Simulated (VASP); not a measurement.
# MoS2 in VASP: single point with PBEsol+D3(BJ)

Aim: the single point of MoS2 with PBEsol+D3(BJ).

All numbers are computed with VASP 6.6.1; they aren't measurements. Logs are shortened: lines on timing, memory, paths and dates and some standing lists are left out, and cuts for length are marked.

### 1 The cell of the first run

The cell holds a slab with vacuum, 3 atoms: a = 3.148 Å, b = 3.148 Å, c = 21.320 Å, α = 90.00°, β = 90.00°, γ = 120.00°.

### 2 Single point, PBEsol+D3(BJ)

The input, INCAR:

```
SYSTEM = MoS2
  PREC = Accurate
  ENCUT = 400
  EDIFF = 1E-6
  ISMEAR = 0
  SIGMA = 0.04
  LREAL = .FALSE.
  LASPH = .TRUE.
  NELM = 120
  ALGO = Normal
  ISIF = 2
  LWAVE = .FALSE.
  LCHARG = .FALSE.
  LDIPOL = .TRUE.
  IDIPOL = 3
  DIPOL = 0.5 0.5 0.431
  GGA = PS
  IVDW = 12
  NBANDS = 20
  GGA_COMPAT = .FALSE.
  NELMDL = -8
```

The input, KPOINTS:

```
Automatic mesh
0
G
  12 12 1
  0 0 0
```

The input, POSCAR:

```
MoS2
1.0
    3.1478354560      0.0000000000      0.0000000000
   -1.5739177280      2.7261054719      0.0000000000
    0.0000000000      0.0000000000     21.3200000000
S Mo
2 1
Direct
    0.6666666667      0.3333333333      0.3577706284
    0.6666666667      0.3333333333      0.5034140190
    0.3333333333      0.6666666667      0.4306341665
```

Potentials or basis: VASP PAW PBE potentials, release 64 (S, Mo_sv).

Command:

```
cat potpaw_PBE.64/S/POTCAR potpaw_PBE.64/Mo_sv/POTCAR > POTCAR
mpirun -np 1 vasp_std > vasp.out
```

OUTCAR:

```text
SYSTEM = MoS2
   PREC = Accurate
   ENCUT = 400
   EDIFF = 1E-6
   ISMEAR = 0
   LREAL = .FALSE.
   LASPH = .TRUE.
   NELM = 120
   ISIF = 2
   GGA = PS
   IVDW = 12
   NELMDL = -8
 IVDW          = 12

 ion  position               nearest neighbor table
   1  0.667  0.333  0.358-   3 2.39   3 2.39   3 2.39
   2  0.667  0.333  0.503-   3 2.39   3 2.39   3 2.39
   3  0.333  0.667  0.431-   2 2.39   2 2.39   2 2.39   1 2.39   1 2.39   1 2.39

  LATTYP: Found a hexagonal cell.
 ALAT       =     3.1478354560
 C/A-ratio  =     6.7729080182

  Lattice vectors:

 A1 = (   3.1478354560,   0.0000000000,   0.0000000000)
 A2 = (  -1.5739177280,   2.7261054719,   0.0000000000)
 A3 = (   0.0000000000,   0.0000000000,  21.3200000000)

Analysis of symmetry for initial positions (statically):
=====================================================================
 Subroutine PRICEL returns:
 Original cell was already a primitive cell.

 Routine SETGRP: Setting up the symmetry group for a
 hexagonal supercell.

 Subroutine GETGRP returns: Found  6 space group operations
 (whereof  6 operations were pure point group operations)
 out of a pool of 24 trial point group operations.

The static configuration has the point symmetry C_3v.

Analysis of symmetry for dynamics (positions and initial velocities):
=====================================================================
 Subroutine PRICEL returns:
 Original cell was already a primitive cell.

 Routine SETGRP: Setting up the symmetry group for a
 hexagonal supercell.

 Subroutine GETGRP returns: Found  6 space group operations
 (whereof  6 operations were pure point group operations)
 out of a pool of 24 trial point group operations.

The dynamic configuration has the point symmetry C_3v.

 Subroutine INISYM returns: Found  6 space group operations
 (whereof  6 operations are pure point group operations),
 and found     1 'primitive' translations

----------------------------------------------------------------------------------------

                                     Primitive cell

  volume of cell :     182.9540

  direct lattice vectors                    reciprocal lattice vectors
     3.147835456  0.000000000  0.000000000     0.317678612  0.183411832  0.000000000
    -1.573917728  2.726105472  0.000000000     0.000000000  0.366823665  0.000000000
     0.000000000  0.000000000 21.320000000     0.000000000  0.000000000  0.046904315

[... 83 lines left out ...]
   IBRION =     -1    ionic relax: 0-MD 1-quasi-New 2-CG
   NFREE  =      0    steps in history (QN), initial steepest desc. (CG)
   ISIF   =      2    stress and relaxation
   ISYM   =      2    0-nonsym 1-usesym 2-fastsym
   POTIM  = 0.5000    time-step for ionic-motion
   TEBEG  =    0.0;   TEEND  =   0.0 temperature during run
   PSTRESS=    0.0 pullay stress
   NELECT =      26.0000    total number of electrons
   NUPDOWN=      -1.0000    fix difference up-down
   EMIN   =  10.00;   EMAX   =-10.00  energy-range for DOS
   EFERMI =   0.00;   METHOD = LEGACY
   ISMEAR =     0;   SIGMA  =   0.04  broadening in eV -4-tet -1-fermi 0-gaus
   EFERMI_NEDOS =   21; number of points for ismear=-14 and -15
   IALGO  =     38    algorithm
   IMIX   =      4    mixing-type and parameters
     AMIX     =   0.40;   BMIX     =  1.00
     AMIX_MAG =   1.60;   BMIX_MAG =  1.00
  volume/ion in A,a.u.               =      60.98       411.54
  Fermi-wavevector in a.u.,A,eV,Ry     =   0.854316  1.614424  9.930297  0.729856
  Thomas-Fermi vector in A             =   1.970894
   LORBIT       =      0    0 simple, 1 ext, 2 COOP (PROOUT), +10 PAW based schemes
   GGA     = PS    functional components
   LHFCALC =     F    Hartree Fock is set to
   AEXX    =    0.0000 exact exchange contribution
   IVDW    =    12    specifies the selected vdW correction
   LEPSILON=     F    determine dielectric tensor
   LRPA    =     F    only Hartree local field effects (RPA)
 non-spin polarized calculation
 Gauss-broadening in eV      SIGMA  =   0.04
  energy-cutoff  :      400.00
  volume of cell :      182.95
 maximum number of plane-waves:      3347
 NGX is ok and might be reduce to    24
   NGX = 11   NGY = 11   NGZ = 69

 dipolmoment           0.000000      0.000000     -0.000014 electrons x Angstroem

 number of electron      25.9999999 magnetization

 dipolmoment           0.000000      0.000000      0.000065 electrons x Angstroem

 Free energy of the ion-electron system (eV)
  ---------------------------------------------------
  ext. energy  EPLUGINS =         0.00000000
  ---------------------------------------------------
  free energy    TOTEN  =       -23.42230952 eV

  energy without entropy =      -23.42230952  energy(sigma->0) =      -23.42230952

 E-fermi :  -1.9132     XC(G=0):  -3.6500

 val. band max:       -2.2435288031   @ k =   0.3333   0.3333   0.0000
 cond. band min:      -0.4659792765   @ k =   0.3333   0.3333   0.0000
 fundamental gap:      1.7775495266
 Fermi energy:        -1.9132450136

 k-point     1 :       0.0000    0.0000    0.0000
  band No.  band energies     occupation
      1     -62.9345      2.00000
      2     -37.1459      2.00000
      3     -36.8917      2.00000
      4     -36.8917      2.00000
      5     -16.4479      2.00000
      6     -15.0712      2.00000
[... 426 lines left out ...]
     19       5.4158      0.00000
     20       7.4374      0.00000

------------------------ aborting loop because EDIFF is reached ----------------------------------------

 vacuum level on the upper side and lower side of the slab       (xc-potential included)        -0.205        -0.206

 Edisp (eV)   -0.73652

 E8    (eV) :    -0.4826

  FORCE on cell =-STRESS in cart. coord.  units (eV):
  Direction    XX          YY          ZZ          XY          YZ          ZX
  --------------------------------------------------------------------------------------
  -------------------------------------------------------------------------------------
  Total      -0.99160    -0.99160    -0.06551    -0.00000    -0.00000     0.00000
  in kB      -8.68375    -8.68375    -0.57369    -0.00000    -0.00000     0.00000
  external pressure =       -5.98 kB  Pullay stress =        0.00 kB

 VOLUME and BASIS-vectors are now :
 -----------------------------------------------------------------------------
  energy-cutoff  :      400.00
  volume of cell :      182.95
      direct lattice vectors                 reciprocal lattice vectors
     3.147835456  0.000000000  0.000000000     0.317678612  0.183411832  0.000000000
    -1.573917728  2.726105472  0.000000000     0.000000000  0.366823665  0.000000000
     0.000000000  0.000000000 21.320000000     0.000000000  0.000000000  0.046904315

 POSITION                                       TOTAL-FORCE (eV/Angst)
 -----------------------------------------------------------------------------------
      1.57392      0.90870      7.62767        -0.000000     -0.000000     -0.002647
      1.57392      0.90870     10.73279         0.000000     -0.000000      0.030807
     -0.00000      1.81740      9.18112         0.000000      0.000000     -0.028160
 -----------------------------------------------------------------------------------
    total drift:                                0.000000     -0.000000     -0.000033

  FREE ENERGIE OF THE ION-ELECTRON SYSTEM (eV)
  ---------------------------------------------------
  free  energy   TOTEN  =       -24.1588302968 eV

  energy  without entropy=      -24.1588302968  energy(sigma->0) =      -24.15883030

 vacuum level on the upper side and lower side of the slab         3.531         3.528
```

OSZICAR:

```text
N       E                     dE             d eps       ncg     rms          rms(c)
DAV:   1     0.124511492753E+03    0.12451E+03   -0.12446E+04  1056   0.843E+02
DAV:   2    -0.153062714557E+02   -0.13982E+03   -0.13611E+03  1008   0.207E+02
DAV:   3    -0.247531011835E+02   -0.94468E+01   -0.93672E+01  1008   0.480E+01
[... 17 lines left out ...]
DAV:  21    -0.234222975536E+02   -0.25873E-04   -0.78647E-07   800   0.397E-03    0.222E-03
DAV:  22    -0.234223041355E+02   -0.65820E-05   -0.14200E-07   712   0.190E-03    0.116E-03
DAV:  23    -0.234223075108E+02   -0.33753E-05   -0.69644E-08   552   0.116E-03    0.465E-04
DAV:  24    -0.234223090491E+02   -0.15383E-05   -0.54812E-08   652   0.691E-04    0.224E-04
DAV:  25    -0.234223095166E+02   -0.46748E-06   -0.92689E-09   556   0.333E-04
   1 F= -.24158830E+02 E0= -.24158830E+02  d E =-.769348E-33
```

Wall time 1.7 min (1 thread of Intel Xeon 8481C, shared host); peak memory 0.28 GiB.

What came out:

- Free energy: -24.1588 eV
- Largest force: 0.031 eV/Å
- Band gap on the k mesh: 1.78 eV
- Dispersion energy per atom: -0.246 eV

Forces in eV/Å, atoms in the order of the input:
```
S    0.000  0.000 -0.003
S    0.000  0.000  0.031
Mo   0.000  0.000 -0.028
```

Caveat: the PAW data sets were made with another functional, which shifts forces and pressure a little.
